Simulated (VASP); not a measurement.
Crystal: HfO2.

```
Hf O
1.0
     0.00000    2.55750    2.55750
     2.55750    0.00000    2.55750
     2.55750    2.55750    0.00000
Hf O
1 2
Direct
  0.00000 0.00000 0.00000
  0.25000 0.25000 0.25000
  0.75000 0.75000 0.75000
```

| Quantity | Value |
| --- | --- |
| Program | VASP 6.6.1 |
| Task | relaxation of cell and atoms |
| Functional | r2SCAN |
| Dispersion | rVV10 |
| Potentials or basis | VASP PAW PBE potentials, release 64 (Hf_pv, O) |
| Cutoff | 660 eV |
| k mesh | 8 × 8 × 8 |
| Occupations | gaussian, width 0.01 eV |
| Spin | no spin polarisation |

At the start: pressure -13.8 GPa; volume 11.15 Å³/atom.

**Question.** Where does the relaxation end?

**Answer.** Over 3 steps the energy falls by 26.4 meV/atom and the volume is 10.58 Å³/atom (-5.2 %); space group Fm-3m (No. 225, to 0.1 Å) before and after.

The path:
```tsv
step	energy change (eV)	largest force (eV/Å)	pressure (GPa)	volume (Å³)
1	0.0000	0.0000	-13.77	33.46
2	0.1509	0.0000	30.03	29.03
3	-0.0792	0.0000	-0.41	31.73
```

Final structure:
```yaml
crystal:
  lattice:
    - [0.00000, 2.51271, 2.51271]
    - [2.51271, 0.00000, 2.51271]
    - [2.51271, 2.51271, 0.00000]
  atoms:
    - { symbol: Hf, position: [0.00000, 0.00000, 0.00000] }
    - { symbol: O, position: [0.25000, 0.25000, 0.25000] }
    - { symbol: O, position: [0.75000, 0.75000, 0.75000] }
```

Caveat: the PAW data sets were made with another functional, which shifts forces and pressure a little.

Run time: the VASP run behind this (3 atoms in its input) took 4.5 min of wall time on one MPI rank of Intel Xeon 8481C. Command: `mpirun -np 1 vasp_std > vasp.out`. The host was shared, so the time is rough.
